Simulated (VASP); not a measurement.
Input of a VASP 6.6.1 run:

File INCAR:

```
PREC = Accurate
ENCUT = 500
EDIFF = 1E-6
ISMEAR = 0
SIGMA = 0.2
LREAL = False
LASPH = True
NELM = 120
ALGO = Normal
ISIF = 2
LWAVE = False
LCHARG = False
GGA = PE
NBANDS = 32
GGA_COMPAT = False
```

KPOINTS

```
regular mesh
0
Gamma
  3 3 3
```

File POSCAR:

```
Sb3S5
1.0
   -4.8211656074      4.8211656074      2.9761907619
    4.8211656074     -4.8211656074      2.9761907619
    4.8211656074      4.8211656074     -2.9761907619
Sb S
3 5
Direct
    0.7500000000      0.2500000000      0.5000000000
    0.2500000000      0.7500000000      0.5000000000
    0.5000000000      0.5000000000      0.0000000000
    0.5000000000      0.7799485282      0.2799485282
    0.5000000000      0.2200514718      0.7200514718
    0.7799485282      0.5000000000      0.2799485282
    0.2200514718      0.5000000000      0.7200514718
    0.0000000000      0.0000000000      0.0000000000
```

Potentials or basis: VASP PAW PBE potentials, release 64 (Sb, S).

Run with:

```sh
$ cat potpaw_PBE.64/Sb/POTCAR potpaw_PBE.64/S/POTCAR > POTCAR
$ mpirun -np 1 vasp_std > vasp.out
```

(1) Predict the pressure.

(2) What does it give for the largest force?

Answers

(1) -0.1 GPa.

(2) 0.023 eV/Å.

Caveat: the k points lie up to 0.41 Å⁻¹ apart, too coarse for converged energies and pressures of a metal; an odd number of electrons without spin polarisation forces a metal; a magnetic or distorted state may lie lower.

Time and hardware: the PBE single point behind this (8 atoms in its input) took 2 min of wall time on one MPI rank of Intel Xeon (Emerald Rapids). The host was shared with other jobs, which can slow a run.
